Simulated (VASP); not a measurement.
# TiO in VASP: further runs

Runs on TiO. Level: PBEsol. Tasks: single point.

Everything below comes from runs of VASP 6.6.1. Logs are shortened: lines on timing, memory, paths and dates and some standing lists are left out, and cuts for length are marked.

## Step 1: The cell of the first run

It takes space group Pm (No. 6, monoclinic). The conventional cell has a = 3.145 Å, b = 3.145 Å, c = 4.860 Å, α = 90.00°, β = 90.00°, γ = 90.00°. Ti (site symmetry m) has 4 O at 1.89 to 2.08 Å within 2.5 Å. Within 2.6 Å of Ti (site symmetry m) lie 4 O at 1.99 Å. O (site symmetry m) has 4 Ti at 1.89 to 2.08 Å and 2 O at 2.43 Å within 2.5 Å. Within 2.6 Å of O (site symmetry m) lie 4 Ti at 1.99 Å and 2 O at 2.43 Å.

## Step 2: Single point, PBEsol, collinear spin, ferromagnetic start (atom 3 (O) moved 0.12 Å along y)

Input file INCAR:

```
SYSTEM = TiO
ALGO = Normal
EDIFF = 1E-6
ENCUT = 520
GGA = PS
ISIF = 2
ISMEAR = 0
ISPIN = 2
LASPH = .True.
LCHARG = .False.
LMAXMIX = 4
LORBIT = 11
LREAL = .False.
LWAVE = .False.
MAGMOM = 0.05 0.05 0 0
NBANDS = 30
NELM = 150
PREC = Accurate
SIGMA = 0.05
```

Input file KPOINTS:

```
k-points
0
Gamma
  10 10 6
  0 0 0
```

Input file POSCAR:

```
TiO
1.0
    3.1454913155      0.0000000000      0.0000000000
    0.0000000000      3.1454913155      0.0000000000
    0.0000000000      0.0000000000      4.8602363596
Ti O
2 2
Direct
    0.0000000000      0.5000000000      0.0000000000
    0.5000000000      0.0000000000      0.5000000000
    0.0000000000      0.0381498430      0.2500000000
    0.0000000000      0.0000000000      0.7500000000
```

Potentials or basis: VASP PAW PBE potentials, release 64 (Ti_sv, O).

Run with:

```console
> cat potpaw_PBE.64/Ti_sv/POTCAR potpaw_PBE.64/O/POTCAR > POTCAR
> mpirun -np 1 vasp_std > vasp.out
```

OUTCAR:

```text
SYSTEM = TiO
   EDIFF = 1E-6
   ENCUT = 520
   GGA = PS
   ISIF = 2
   ISMEAR = 0
   ISPIN = 2
   LASPH = .True.
   LORBIT = 11
   LREAL = .False.
   NELM = 150
   PREC = Accurate

 ion  position               nearest neighbor table
   1  0.000  0.500  0.000-   3 1.89   4 1.99   4 1.99   3 2.08
   2  0.500  0.000  0.500-   4 1.99   4 1.99   3 1.99   3 1.99
   3  0.000  0.038  0.250-   1 1.89   2 1.99   2 1.99   1 2.08
   4  0.000  0.000  0.750-   1 1.99   2 1.99   1 1.99   2 1.99

  LATTYP: Found a simple tetragonal cell.
 ALAT       =     3.1454913155
 C/A-ratio  =     1.5451437859

  Lattice vectors:

 A1 = (   3.1454913155,   0.0000000000,   0.0000000000)
 A2 = (   0.0000000000,   3.1454913155,   0.0000000000)
 A3 = (   0.0000000000,   0.0000000000,   4.8602363596)

Analysis of symmetry for initial positions (statically):
=====================================================================
 Subroutine PRICEL returns:
 Original cell was already a primitive cell.

 Routine SETGRP: Setting up the symmetry group for a
 simple tetragonal supercell.

 Subroutine GETGRP returns: Found  2 space group operations
 (whereof  2 operations were pure point group operations)
 out of a pool of 16 trial point group operations.

The static configuration has the point symmetry C_1h.

Analysis of symmetry for dynamics (positions and initial velocities):
=====================================================================
 Subroutine PRICEL returns:
 Original cell was already a primitive cell.

 Routine SETGRP: Setting up the symmetry group for a
 simple tetragonal supercell.

 Subroutine GETGRP returns: Found  2 space group operations
 (whereof  2 operations were pure point group operations)
 out of a pool of 16 trial point group operations.

The dynamic configuration has the point symmetry C_1h.

Analysis of structural, dynamic, and magnetic symmetry:
=====================================================================
 Subroutine PRICEL returns:
 Original cell was already a primitive cell.

 Routine SETGRP: Setting up the symmetry group for a
 simple tetragonal supercell.

 Subroutine GETGRP returns: Found  2 space group operations
 (whereof  2 operations were pure point group operations)
 out of a pool of 16 trial point group operations.

The overall configuration has the point symmetry C_1h.

 Subroutine INISYM returns: Found  2 space group operations
 (whereof  2 operations are pure point group operations),
 and found     1 'primitive' translations

----------------------------------------------------------------------------------------

                                     Primitive cell

  volume of cell :      48.0877

  direct lattice vectors                    reciprocal lattice vectors
     3.145491316  0.000000000  0.000000000     0.317915359  0.000000000  0.000000000
     0.000000000  3.145491316  0.000000000     0.000000000  0.317915359  0.000000000
     0.000000000  0.000000000  4.860236360     0.000000000  0.000000000  0.205751310

  length of vectors
     3.145491316  3.145491316  4.860236360     0.317915359  0.317915359  0.205751310

  position of ions in fractional coordinates (direct lattice)
     0.000000000  0.500000000  0.000000000
     0.500000000  0.000000000  0.500000000
     0.000000000  0.038149843  0.250000000
     0.000000000  0.000000000  0.750000000

  ion indices of the primitive-cell ions
   primitive index   ion index
                 1           1
                 2           2
                 3           3
                 4           4

----------------------------------------------------------------------------------------

 KPOINTS: k-points

Automatic generation of k-mesh.
 Grid dimensions read from file:
 generate k-points for:   10   10    6

 Generating k-lattice:

  Cartesian coordinates                     Fractional coordinates (reciprocal lattice)
     0.031791536  0.000000000  0.000000000     0.100000000  0.000000000  0.000000000
     0.000000000  0.031791536  0.000000000     0.000000000  0.100000000  0.000000000
     0.000000000  0.000000000  0.034291885     0.000000000  0.000000000  0.166666667

  Length of vectors
     0.031791536  0.031791536  0.034291885

  Shift w.r.t. Gamma in fractional coordinates (k-lattice)
     0.000000000  0.000000000  0.000000000

 Subroutine IBZKPT returns following result:
 ===========================================

 Found    192 irreducible k-points:

 Following reciprocal coordinates:
            Coordinates               Weight
  0.000000  0.000000  0.000000      1.000000
  0.100000  0.000000  0.000000      2.000000
  0.000000  0.100000  0.000000      2.000000
  0.200000  0.000000  0.000000      2.000000
  0.000000  0.200000  0.000000      2.000000
  0.300000  0.000000  0.000000      2.000000
[... 16 lines left out ...]
 -0.200000  0.300000  0.000000      4.000000
  0.400000  0.200000  0.000000      4.000000
 [... further k-points ...]
   k-points           NKPTS =    192   k-points in BZ     NKDIM =    192   number of bands    NBANDS=     30
   number of dos      NEDOS =    301   number of ions     NIONS =      4
   total plane-waves  NPLWV =  20736
   dimension x,y,z NGX =    24 NGY =   24 NGZ =   36
   dimension x,y,z NGXF=    48 NGYF=   48 NGZF=   72
   ions per type =               2   2
   NGX,Y,Z   is equivalent  to a cutoff of  12.68, 12.68, 12.31 a.u.
   NGXF,Y,Z  is equivalent  to a cutoff of  25.37, 25.37, 24.63 a.u.
 SYSTEM =  TiO
   PREC   = accura    normal or accurate (medium, high low for compatibility)
   ISTART =      0    job   : 0-new  1-cont  2-samecut
   ICHARG =      2    charge: 1-file 2-atom 10-const
   ISPIN  =      2    spin polarized calculation?
   LNONCOLLINEAR =      F non collinear calculations
   LSORBIT =      F    spin-orbit coupling
   LASPH  =      T    aspherical Exc in radial PAW
   ENCUT  =  520.0 eV  38.22 Ry    6.18 a.u.   5.85  5.85  9.04*2*pi/ulx,y,z
   NELM   =    150;   NELMIN=  2; NELMDL= -5     # of ELM steps
   EDIFF  = 0.1E-05   stopping-criterion for ELM
   LREAL  =      F    real-space projection
   EDIFFG = 0.1E-04   stopping-criterion for IOM
   NSW    =      0    number of steps for IOM
   IBRION =     -1    ionic relax: 0-MD 1-quasi-New 2-CG
   NFREE  =      0    steps in history (QN), initial steepest desc. (CG)
   ISIF   =      2    stress and relaxation
   ISYM   =      2    0-nonsym 1-usesym 2-fastsym
   POTIM  = 0.5000    time-step for ionic-motion
   TEBEG  =    0.0;   TEEND  =   0.0 temperature during run
   PSTRESS=    0.0 pullay stress
   NELECT =      36.0000    total number of electrons
   NUPDOWN=      -1.0000    fix difference up-down
   EMIN   =  10.00;   EMAX   =-10.00  energy-range for DOS
   EFERMI =   0.00;   METHOD = LEGACY
   ISMEAR =     0;   SIGMA  =   0.05  broadening in eV -4-tet -1-fermi 0-gaus
   EFERMI_NEDOS =   21; number of points for ismear=-14 and -15
   IALGO  =     38    algorithm
   IMIX   =      4    mixing-type and parameters
     AMIX     =   0.40;   BMIX     =  1.00
     AMIX_MAG =   1.60;   BMIX_MAG =  1.00
  volume/ion in A,a.u.               =      12.02        81.13
  Fermi-wavevector in a.u.,A,eV,Ry     =   1.486498  2.809073 30.064454  2.209675
  Thomas-Fermi vector in A             =   2.599776
   LORBIT       =     11    0 simple, 1 ext, 2 COOP (PROOUT), +10 PAW based schemes
   GGA     = PS    functional components
   LHFCALC =     F    Hartree Fock is set to
   AEXX    =    0.0000 exact exchange contribution
   IVDW    =     0    specifies the selected vdW correction
   LEPSILON=     F    determine dielectric tensor
   LRPA    =     F    only Hartree local field effects (RPA)
 spin polarized calculation
 Gauss-broadening in eV      SIGMA  =   0.05
  energy-cutoff  :      520.00
  volume of cell :       48.09
 maximum number of plane-waves:      1320
   NGX = 11   NGY = 11   NGZ = 19

 number of electron      35.9999994 magnetization      -0.0000012

 number of electron      35.9999994 magnetization       0.0000282

 Free energy of the ion-electron system (eV)
  ---------------------------------------------------
  ext. energy  EPLUGINS =         0.00000000
  ---------------------------------------------------
  free energy    TOTEN  =       -36.63136663 eV

  energy without entropy =      -36.62878475  energy(sigma->0) =      -36.63007569

 E-fermi :   8.5642     XC(G=0): -11.7334

 val. band max:        8.5623733198   @ k =   0.4000   0.1000   0.0000
 cond. band min:       8.5641811213   @ k =  -0.4000   0.5000   0.1667
 fundamental gap:      0.0018078015
 Fermi energy:         8.5641612008

 spin component 1

 k-point     1 :       0.0000    0.0000    0.0000
  band No.  band energies     occupation
      1     -49.3853      1.00000
      2     -49.3377      1.00000
      3     -26.1461      1.00000
      4     -25.8875      1.00000
      5     -25.8854      1.00000
      6     -25.7304      1.00000
[... 22 lines left out ...]
     29      17.9179      0.00000
     30      21.3965      0.00000

 k-point     2 :       0.1000    0.0000    0.0000
  band No.  band energies     occupation
      1     -49.3822      1.00000
      2     -49.3370      1.00000
      3     -26.1329      1.00000
      4     -25.9203      1.00000
      5     -25.8850      1.00000
      6     -25.7348      1.00000
[... 22 lines left out ...]
     29      17.5898      0.00000
     30      20.1057      0.00000

 k-point     3 :       0.0000    0.1000    0.0000
  band No.  band energies     occupation
      1     -49.3823      1.00000
      2     -49.3370      1.00000
      3     -26.1348      1.00000
      4     -25.9183      1.00000
      5     -25.8837      1.00000
      6     -25.7364      1.00000
[... 682 lines left out ...]
     29      16.6730      0.00000
     30      17.2299      0.00000

 k-point    24 :       0.4000    0.2000    0.0000
  band No.  band energies     occupation
      1     -49.3432      1.00000
      2     -49.3312      1.00000
      3     -26.2399      1.00000
      4     -25.9985      1.00000
      5     -25.8921      1.00000
      6     -25.8119      1.00000
[... 22 lines left out ...]
     29      16.2406      0.00000
     30      17.8790      0.00000

 [... further k-points ...]

 spin component 2

 k-point     1 :       0.0000    0.0000    0.0000
  band No.  band energies     occupation
      1     -49.3853      1.00000
      2     -49.3377      1.00000
      3     -26.1462      1.00000
      4     -25.8875      1.00000
      5     -25.8854      1.00000
      6     -25.7305      1.00000
[... 22 lines left out ...]
     29      17.9179      0.00000
     30      21.3971      0.00000

 k-point     2 :       0.1000    0.0000    0.0000
  band No.  band energies     occupation
      1     -49.3822      1.00000
      2     -49.3371      1.00000
      3     -26.1330      1.00000
      4     -25.9204      1.00000
      5     -25.8851      1.00000
      6     -25.7349      1.00000
[... 22 lines left out ...]
     29      17.5898      0.00000
     30      20.1058      0.00000

 k-point     3 :       0.0000    0.1000    0.0000
  band No.  band energies     occupation
      1     -49.3823      1.00000
      2     -49.3370      1.00000
      3     -26.1348      1.00000
      4     -25.9183      1.00000
      5     -25.8838      1.00000
      6     -25.7364      1.00000
[... 682 lines left out ...]
     29      16.6730      0.00000
     30      17.2299      0.00000

 k-point    24 :       0.4000    0.2000    0.0000
  band No.  band energies     occupation
      1     -49.3432      1.00000
      2     -49.3312      1.00000
      3     -26.2399      1.00000
      4     -25.9986      1.00000
      5     -25.8921      1.00000
      6     -25.8119      1.00000
[... 22 lines left out ...]
     29      16.2406      0.00000
     30      17.8790      0.00000

 [... further k-points ...]

------------------------ aborting loop because EDIFF is reached ----------------------------------------

  FORCE on cell =-STRESS in cart. coord.  units (eV):
  Direction    XX          YY          ZZ          XY          YZ          ZX
  --------------------------------------------------------------------------------------
  -------------------------------------------------------------------------------------
  Total        0.1277581      0.4970842      0.5006064      0.0000000     -1.2736700      0.0000000
  in kB        4.2566182     16.5617484     16.6791012      0.0000000    -42.4358708      0.0000000
  external PRESSURE =      12.4991559 kB  Pullay stress =       0.0000000 kB

 VOLUME and BASIS-vectors are now :
 -----------------------------------------------------------------------------
  energy-cutoff  :      520.00
  volume of cell :       48.09
      direct lattice vectors                 reciprocal lattice vectors
     3.145491316  0.000000000  0.000000000     0.317915359  0.000000000  0.000000000
     0.000000000  3.145491316  0.000000000     0.000000000  0.317915359  0.000000000
     0.000000000  0.000000000  4.860236360     0.000000000  0.000000000  0.205751310

 POSITION                                       TOTAL-FORCE (eV/Angst)
 -----------------------------------------------------------------------------------
      0.00000      1.57275      0.00000         0.000000      0.715545     -0.250171
      1.57275      0.00000      2.43012         0.000000      0.164725      0.023204
      0.00000      0.12000      1.21506         0.000000     -1.061533      0.325705
      0.00000      0.00000      3.64518         0.000000      0.181262     -0.098738
 -----------------------------------------------------------------------------------
    total drift:                                0.000000      0.000304     -0.000007

  FREE ENERGIE OF THE ION-ELECTRON SYSTEM (eV)
  ---------------------------------------------------
  free  energy   TOTEN  =       -36.6313666341 eV

  energy  without entropy=      -36.6287847460  energy(sigma->0) =      -36.63007569

 total charge

# of ion       s       p       d       tot
------------------------------------------
    1        2.191   6.191   1.909  10.290
    2        2.188   6.184   1.899  10.271
    3        1.568   3.526   0.000   5.094
    4        1.567   3.524   0.000   5.091
--------------------------------------------------
tot          7.514  19.426   3.808  30.747

 magnetization (x)

# of ion       s       p       d       tot
------------------------------------------
    1        0.000  -0.000   0.000   0.000
    2        0.000  -0.000   0.000   0.000
    3       -0.000   0.000   0.000   0.000
    4       -0.000   0.000   0.000   0.000
--------------------------------------------------
tot          0.000   0.000   0.000   0.000
```

It took 9.6 min on 1 thread of Intel Xeon 8259CL, shared host; peak memory 0.46 GiB.

What came out:

```yaml
Free_energy: -36.6314 eV
Pressure: 1.2 GPa
Largest_force: 1.110 eV/Å
Band_gap_on_the_k_mesh: zero (filled and empty bands overlap)
Net_moment: 0.00 μB per cell
Valence_electrons_inside_the_program's_atomic_spheres: Ti 10.29, 10.27; O 5.09
```

Forces in eV/Å, atoms in the order of the input:
```
Ti   0.000  0.716 -0.250
Ti   0.000  0.165  0.023
O    0.000 -1.062  0.326
O    0.000  0.181 -0.099
```

Levels at points of the mesh, in eV from the Fermi level:
Spin up:
```
           k point  band 14  band 15  band 16  band 17  band 18  band 19  band 20  band 21  band 22  band 23
(0.00, 0.00, 0.00)    -5.54    -5.53    -3.77    -3.70    -1.86    -0.07     0.79     1.17     1.17     1.39
(0.50, 0.00, 0.00)    -6.52    -5.88    -4.59    -1.68     0.12     0.28     0.51     0.62     0.87     1.55
(0.00, 0.50, 0.00)    -6.49    -5.92    -4.67    -1.68     0.14     0.29     0.58     0.69     0.72     1.54
(0.50, 0.50, 0.00)    -5.76    -5.69    -5.40    -2.18    -0.17    -0.13     1.00     1.13     1.14     1.47
(0.00, 0.00, 0.50)    -6.99    -5.50    -5.47    -2.58    -2.56     0.40     0.41     1.06     1.08     1.57
(0.50, 0.00, 0.50)    -6.96    -5.71    -5.00    -1.90    -0.34     0.41     0.68     0.74     1.34     1.56
(0.00, 0.50, 0.50)    -6.97    -5.65    -5.01    -1.91    -0.32     0.42     0.66     0.75     1.34     1.52
(0.50, 0.50, 0.50)    -7.02    -6.26    -6.22    -1.32    -1.32     0.67     0.75     0.81     0.84     2.56
```
Spin down:
```tsv
k point	band 16	band 17	band 18	band 19	band 20	band 21
(0.00, 0.00, 0.00)	-3.77	-3.70	-1.86	-0.07	0.79	1.17
(0.50, 0.00, 0.00)	-4.59	-1.68	0.12	0.28	0.51	0.62
(0.00, 0.50, 0.00)	-4.67	-1.68	0.14	0.29	0.58	0.69
(0.50, 0.50, 0.00)	-5.40	-2.18	-0.17	-0.13	1.00	1.13
(0.00, 0.00, 0.50)	-5.47	-2.58	-2.56	0.40	0.41	1.07
(0.50, 0.00, 0.50)	-5.00	-1.90	-0.34	0.41	0.68	0.74
(0.00, 0.50, 0.50)	-5.01	-1.91	-0.32	0.42	0.66	0.75
(0.50, 0.50, 0.50)	-6.22	-1.32	-1.32	0.67	0.75	0.81
```

Caveat: the cell differs from its parent crystal (atom 3 (O) moved 0.12 Å along y); the PAW data sets were made with another functional, which shifts forces and pressure a little; semilocal functionals often make such compounds metallic where correlation or magnetic order opens a gap, which also shifts bond lengths.

(Part 1 of 2 ends here.)
